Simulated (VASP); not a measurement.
# B3C2 (P4/mmm) in VASP: single point with PBE

Aim: the single point of B3C2 with PBE.

Everything below comes from runs of VASP 6.6.1. Logs are shortened: lines on timing, memory, paths and dates and some standing lists are left out, and cuts for length are marked.

### Step 1. The cell of the first run

The structure is tetragonal, space group P4/mmm (No. 123). The conventional cell has a = 3.759 Å, b = 3.759 Å, c = 2.819 Å, α = 90.00°, β = 90.00°, γ = 90.00°. B (site symmetry mmm) has 2 B at 1.88 Å and 8 C at 2.35 Å within 2.5 Å. Within 1.9 Å of B (site symmetry 4/mmm) lie 2 C at 1.41 Å and 4 B at 1.88 Å. C (site symmetry 4/mmm) has 16 B at 2.35 to 3.01 Å and 6 C at 2.66 to 2.82 Å within 3.1 Å. Within 1.9 Å of C (site symmetry 4/mmm) lie 2 B at 1.41 Å.

The cell was generated, and may not be a known phase.

### Step 2. Single point, PBE

File INCAR:

```
  PREC = Accurate
  ENCUT = 600
  EDIFF = 1E-6
  ISMEAR = 0
  SIGMA = 0.2
  LREAL = F
  LASPH = T
  NELM = 120
  ALGO = Normal
  ISIF = 2
  LWAVE = F
  LCHARG = F
  GGA = PE
  NBANDS = 28
  GGA_COMPAT = F
```

File KPOINTS:

```
Automatic mesh
0
Gamma
  4 4 4
```

File POSCAR:

```
B3C2
1.0
   -2.6581326715      2.6581326715      2.8185249062
    2.6581326715     -2.6581326715      2.8185249062
    2.6581326715      2.6581326715     -2.8185249062
B C
6 4
Direct
    0.5000000000      0.5000000000      0.5000000000
    0.0000000000      0.0000000000      0.5000000000
    0.5000000000      0.0000000000      0.0000000000
    0.0000000000      0.5000000000      0.0000000000
    0.2499869599      0.2499869599      0.0000000000
    0.7500130401      0.7500130401      0.0000000000
    0.5000000000      0.0000000000      0.5000000000
    0.0000000000      0.5000000000      0.5000000000
    0.5000000000      0.5000000000      0.0000000000
    0.0000000000      0.0000000000      0.0000000000
```

Potentials or basis: VASP PAW PBE potentials, release 64 (B, C).

Launch:

```sh
> cat potpaw_PBE.64/B/POTCAR potpaw_PBE.64/C/POTCAR > POTCAR
> mpirun -np 1 vasp_std > vasp.out
```

OUTCAR:

```text
PREC = Accurate
   ENCUT = 600
   EDIFF = 1E-6
   ISMEAR = 0
   LREAL = F
   LASPH = T
   NELM = 120
   ISIF = 2
   GGA = PE

 ion  position               nearest neighbor table
   1  0.500  0.500  0.500-   6 1.88   5 1.88
   2  0.000  0.000  0.500-   5 1.88   6 1.88
   3  0.500  0.000  0.000-   5 1.88   6 1.88
   4  0.000  0.500  0.000-   5 1.88   6 1.88
   5  0.250  0.250  0.000-  10 1.41   9 1.41   4 1.88   1 1.88   3 1.88   2 1.88
   6  0.750  0.750  0.000-  10 1.41   9 1.41   4 1.88   2 1.88   3 1.88   1 1.88
   7  0.500  0.000  0.500-
   8  0.000  0.500  0.500-
   9  0.500  0.500  0.000-   5 1.41   6 1.41
  10  0.000  0.000  0.000-   5 1.41   6 1.41

  LATTYP: Found a body centered tetragonal cell.
 ALAT       =     5.3162653430
 C/A-ratio  =     1.0603401916

  Lattice vectors:

 A1 = (  -2.6581326715,   2.6581326715,   2.8185249062)
 A2 = (   2.6581326715,  -2.6581326715,   2.8185249062)
 A3 = (   2.6581326715,   2.6581326715,  -2.8185249062)

Analysis of symmetry for initial positions (statically):
=====================================================================
 Subroutine PRICEL returns:
 Original cell was already a primitive cell.

 Routine SETGRP: Setting up the symmetry group for a
 body centered tetragonal supercell.

 Subroutine GETGRP returns: Found 16 space group operations
 (whereof 16 operations were pure point group operations)
 out of a pool of 16 trial point group operations.

The static configuration has the point symmetry D_4h.

Analysis of symmetry for dynamics (positions and initial velocities):
=====================================================================
 Subroutine PRICEL returns:
 Original cell was already a primitive cell.

 Routine SETGRP: Setting up the symmetry group for a
 body centered tetragonal supercell.

 Subroutine GETGRP returns: Found 16 space group operations
 (whereof 16 operations were pure point group operations)
 out of a pool of 16 trial point group operations.

The dynamic configuration has the point symmetry D_4h.

 Subroutine INISYM returns: Found 16 space group operations
 (whereof 16 operations are pure point group operations),
 and found     1 'primitive' translations

----------------------------------------------------------------------------------------

                                     Primitive cell

  volume of cell :      79.6591

  direct lattice vectors                    reciprocal lattice vectors
    -2.658132672  2.658132672  2.818524906     0.000000000  0.188101973  0.177397758
     2.658132672 -2.658132672  2.818524906     0.188101973  0.000000000  0.177397758
     2.658132672  2.658132672 -2.818524906     0.188101973  0.188101973  0.000000000

  length of vectors
     4.698448813  4.698448813  4.698448813     0.258558150  0.258558150  0.266016361

  position of ions in fractional coordinates (direct lattice)
     0.500000000  0.500000000  0.500000000
     1.000000000  1.000000000  0.500000000
     0.500000000  0.000000000  0.000000000
     0.000000000  0.500000000  0.000000000
     0.249986960  0.249986960  0.000000000
     0.750013040  0.750013040  0.000000000
     0.500000000  0.000000000  0.500000000
     0.000000000  0.500000000  0.500000000
     0.500000000  0.500000000  0.000000000
     0.000000000  0.000000000  0.000000000

  ion indices of the primitive-cell ions
   primitive index   ion index
                 1           1
                 2           2
                 3           3
                 4           4
                 5           5
                 6           6
                 7           7
                 8           8
                 9           9
                10          10

----------------------------------------------------------------------------------------

 KPOINTS: Automatic mesh

Automatic generation of k-mesh.
 Grid dimensions read from file:
 generate k-points for:    4    4    4

 Generating k-lattice:

  Cartesian coordinates                     Fractional coordinates (reciprocal lattice)
     0.000000000  0.047025493  0.044349440     0.250000000  0.000000000 -0.000000000
     0.047025493  0.000000000  0.044349440     0.000000000  0.250000000 -0.000000000
     0.047025493  0.047025493  0.000000000     0.000000000  0.000000000  0.250000000

  Length of vectors
     0.064639537  0.064639537  0.066504090

  Shift w.r.t. Gamma in fractional coordinates (k-lattice)
     0.000000000  0.000000000  0.000000000

 Subroutine IBZKPT returns following result:
 ===========================================

 Found     13 irreducible k-points:

 Following reciprocal coordinates:
            Coordinates               Weight
  0.000000  0.000000  0.000000      1.000000
  0.250000 -0.000000  0.000000      8.000000
  0.500000 -0.000000  0.000000      4.000000
  0.250000  0.250000  0.000000      8.000000
  0.500000  0.250000  0.000000     16.000000
 -0.250000  0.250000  0.000000      4.000000
  0.500000  0.500000  0.000000      2.000000
  0.250000  0.250000  0.250000      2.000000
 -0.250000  0.250000  0.250000      4.000000
  0.500000  0.500000  0.250000      4.000000
 -0.250000  0.500000  0.250000      8.000000
 -0.250000 -0.250000  0.250000      2.000000
  0.500000  0.500000  0.500000      1.000000
   k-points           NKPTS =     13   k-points in BZ     NKDIM =     13   number of bands    NBANDS=     28
   number of dos      NEDOS =    301   number of ions     NIONS =     10
   total plane-waves  NPLWV =  64000
   dimension x,y,z NGX =    40 NGY =   40 NGZ =   40
   dimension x,y,z NGXF=    80 NGYF=   80 NGZF=   80
   ions per type =               6   4
   NGX,Y,Z   is equivalent  to a cutoff of  14.15, 14.15, 14.15 a.u.
   NGXF,Y,Z  is equivalent  to a cutoff of  28.31, 28.31, 28.31 a.u.
 SYSTEM =  unknown system
   PREC   = accura    normal or accurate (medium, high low for compatibility)
   ISTART =      0    job   : 0-new  1-cont  2-samecut
   ICHARG =      2    charge: 1-file 2-atom 10-const
   ISPIN  =      1    spin polarized calculation?
   LNONCOLLINEAR =      F non collinear calculations
   LSORBIT =      F    spin-orbit coupling
   LASPH  =      T    aspherical Exc in radial PAW
   ENCUT  =  600.0 eV  44.10 Ry    6.64 a.u.   9.38  9.38  9.38*2*pi/ulx,y,z
   NELM   =    120;   NELMIN=  2; NELMDL= -5     # of ELM steps
   EDIFF  = 0.1E-05   stopping-criterion for ELM
   LREAL  =      F    real-space projection
   EDIFFG = 0.1E-04   stopping-criterion for IOM
   NSW    =      0    number of steps for IOM
   IBRION =     -1    ionic relax: 0-MD 1-quasi-New 2-CG
   NFREE  =      0    steps in history (QN), initial steepest desc. (CG)
   ISIF   =      2    stress and relaxation
   ISYM   =      2    0-nonsym 1-usesym 2-fastsym
   POTIM  = 0.5000    time-step for ionic-motion
   TEBEG  =    0.0;   TEEND  =   0.0 temperature during run
   PSTRESS=    0.0 pullay stress
   NELECT =      34.0000    total number of electrons
   NUPDOWN=      -1.0000    fix difference up-down
   EMIN   =  10.00;   EMAX   =-10.00  energy-range for DOS
   EFERMI =   0.00;   METHOD = LEGACY
   ISMEAR =     0;   SIGMA  =   0.20  broadening in eV -4-tet -1-fermi 0-gaus
   EFERMI_NEDOS =   21; number of points for ismear=-14 and -15
   IALGO  =     38    algorithm
   IMIX   =      4    mixing-type and parameters
     AMIX     =   0.40;   BMIX     =  1.00
     AMIX_MAG =   1.60;   BMIX_MAG =  1.00
  volume/ion in A,a.u.               =       7.97        53.76
  Fermi-wavevector in a.u.,A,eV,Ry     =   1.232602  2.329279 20.671424  1.519307
  Thomas-Fermi vector in A             =   2.367365
   LORBIT       =      0    0 simple, 1 ext, 2 COOP (PROOUT), +10 PAW based schemes
   GGA     = PE    functional components
   LHFCALC =     F    Hartree Fock is set to
   AEXX    =    0.0000 exact exchange contribution
   IVDW    =     0    specifies the selected vdW correction
   LEPSILON=     F    determine dielectric tensor
   LRPA    =     F    only Hartree local field effects (RPA)
 non-spin polarized calculation
 Gauss-broadening in eV      SIGMA  =   0.20
  energy-cutoff  :      600.00
  volume of cell :       79.66
 maximum number of plane-waves:      2675
 NGX is ok and might be reduce to    40

 number of electron      34.0000000 magnetization

 Free energy of the ion-electron system (eV)
  ---------------------------------------------------
  ext. energy  EPLUGINS =         0.00000000
  ---------------------------------------------------
  free energy    TOTEN  =       -51.80899913 eV

  energy without entropy =      -51.74748124  energy(sigma->0) =      -51.77824018

 E-fermi :   6.0771     XC(G=0): -11.7394

 val. band max:        5.8722976027   @ k =   0.5000   0.5000   0.0000
 cond. band min:       6.1260787906   @ k =  -0.2500   0.5000   0.2500
 fundamental gap:      0.2537811879
 Fermi energy:         6.0770749497

 k-point     1 :       0.0000    0.0000    0.0000
  band No.  band energies     occupation
      1     -10.7909      2.00000
      2      -6.9718      2.00000
      3      -5.5716      2.00000
      4      -3.5709      2.00000
      5      -2.2565      2.00000
      6      -2.1428      2.00000
[... 20 lines left out ...]
     27      12.8456      0.00000
     28      13.0498      0.00000

 k-point     2 :       0.2500   -0.0000    0.0000
  band No.  band energies     occupation
      1     -10.3807      2.00000
      2      -7.8507      2.00000
      3      -4.7974      2.00000
      4      -4.4254      2.00000
      5      -3.6971      2.00000
      6      -2.4792      2.00000
[... 333 lines left out ...]
 k-point    13 :       0.5000    0.5000    0.5000
  band No.  band energies     occupation
      1      -9.2180      2.00000
      2      -8.0915      2.00000
      3      -6.7796      2.00000
      4      -4.9671      2.00000
      5      -4.6024      2.00000
      6      -4.6024      2.00000
[... 20 lines left out ...]
     27       9.8975      0.00000
     28       9.9985      0.00000

------------------------ aborting loop because EDIFF is reached ----------------------------------------

  FORCE on cell =-STRESS in cart. coord.  units (eV):
  Direction    XX          YY          ZZ          XY          YZ          ZX
  --------------------------------------------------------------------------------------
  -------------------------------------------------------------------------------------
  Total       -0.2943815     -0.2943815     -0.0559821      0.0000000     -0.0000000      0.0000000
  in kB       -5.9208760     -5.9208760     -1.1259650      0.0000000     -0.0000000      0.0000000
  external PRESSURE =      -4.3225723 kB  Pullay stress =       0.0000000 kB

 VOLUME and BASIS-vectors are now :
 -----------------------------------------------------------------------------
  energy-cutoff  :      600.00
  volume of cell :       79.66
      direct lattice vectors                 reciprocal lattice vectors
    -2.658132672  2.658132672  2.818524906     0.000000000  0.188101973  0.177397758
     2.658132672 -2.658132672  2.818524906     0.188101973  0.000000000  0.177397758
     2.658132672  2.658132672 -2.818524906     0.188101973  0.188101973  0.000000000

 POSITION                                       TOTAL-FORCE (eV/Angst)
 -----------------------------------------------------------------------------------
      1.32907      1.32907      1.40926         0.000000      0.000000      0.000000
      1.32907      1.32907     -1.40926         0.000000      0.000000      0.000000
     -1.32907      1.32907      1.40926         0.000000      0.000000      0.000000
      1.32907     -1.32907      1.40926         0.000000      0.000000      0.000000
      0.00000      0.00000      1.40919        -0.000000     -0.000000      0.005732
      0.00000      0.00000      4.22786        -0.000000     -0.000000     -0.005732
      0.00000      2.65813      0.00000         0.000000      0.000000      0.000000
      2.65813      0.00000      0.00000         0.000000      0.000000      0.000000
      0.00000      0.00000      2.81852         0.000000      0.000000      0.000000
      0.00000      0.00000      0.00000         0.000000      0.000000      0.000000
 -----------------------------------------------------------------------------------
    total drift:                                0.000000      0.000000      0.000000

  FREE ENERGIE OF THE ION-ELECTRON SYSTEM (eV)
  ---------------------------------------------------
  free  energy   TOTEN  =       -51.8089991296 eV

  energy  without entropy=      -51.7474812385  energy(sigma->0) =      -51.77824018
```

Run time: 54 s. Hardware: 1 thread of Intel Xeon 8481C, shared host; peak memory 0.23 GiB.

What came out:

| Quantity | Value |
| --- | --- |
| Free energy | -51.8090 eV |
| Pressure | -0.4 GPa |
| Largest force | 0.006 eV/Å |
| Band gap on the k mesh | zero (bands 17 and 18 overlap by 1.25 eV) |

Forces in eV/Å, atoms in the order of the input:
```
B    0.000  0.000  0.000
B    0.000  0.000  0.000
B    0.000  0.000  0.000
B    0.000  0.000  0.000
B    0.000  0.000  0.006
B    0.000  0.000 -0.006
C    0.000  0.000  0.000
C    0.000  0.000  0.000
C    0.000  0.000  0.000
C    0.000  0.000  0.000
```

Stress tensor (GPa, compression positive):
```
-0.59  0.00  0.00
 0.00 -0.59  0.00
 0.00  0.00 -0.11
```

Caveat: the k points lie up to 0.41 Å⁻¹ apart, too coarse for converged energies and pressures of a metal.

The gap in the log of VASP goes by the Fermi energy; the results here count the filled bands.